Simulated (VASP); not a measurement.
PbSO: single point with r2SCAN

PbSO, a slab with vacuum:

```
Pb O S
1.0
     3.47975    0.00000    0.00000
    -1.73987    3.01355    0.00000
     0.00000    0.00000   29.78068
Pb O S
1 1 1
Cartesian
  0.0000 2.0090 9.2324
  1.7399 1.0045 10.3326
  1.7399 1.0045 7.4351
```

```json
{"Program": "VASP 6.6.1", "Task": "single point", "Functional": "r2SCAN", "Potentials or basis": "VASP PAW PBE potentials, release 64 (Pb_d, O, S)", "Cutoff": "520 eV", "k mesh": "12 × 12 × 1", "Occupations": "fermi-dirac, width 0.02 eV", "Spin": "no spin polarisation"}
```

* Largest force: 0.072 eV/Å
* Band gap on the k mesh: zero (band 13 reaches -4.45 eV, above the bottom of band 14 at -4.53 eV)

Forces in eV/Å, atoms in the order of the input:
```
Pb   0.000  0.000 -0.063
O    0.000  0.000  0.072
S    0.000  0.000 -0.009
```

Levels at points of the mesh, in eV from the Fermi level:
| k point | band 9 | band 10 | band 11 | band 12 | band 13 | band 14 | band 15 | band 16 | band 17 | band 18 |
| --- | --- | --- | --- | --- | --- | --- | --- | --- | --- | --- |
| (0.00, 0.00, 0.00) | -2.51 | -2.51 | -1.71 | -0.75 | 0.11 | 0.11 | 5.04 | 6.37 | 6.74 | 7.01 |
| (0.50, 0.00, 0.00) | -4.18 | -3.93 | -3.41 | -0.95 | -0.72 | 0.48 | 3.42 | 6.14 | 7.58 | 8.61 |

It took 15 min on 1 thread of Intel(R) Xeon(R) Platinum 8259CL CPU @ 2.50GHz (Skylake/Cascade Lake), on a shared host, peak memory 0.52 GiB.

Caveat: the PAW data sets were made with another functional, which shifts forces and pressure a little; spin-orbit coupling is left out, which moves the levels of the heavy elements.
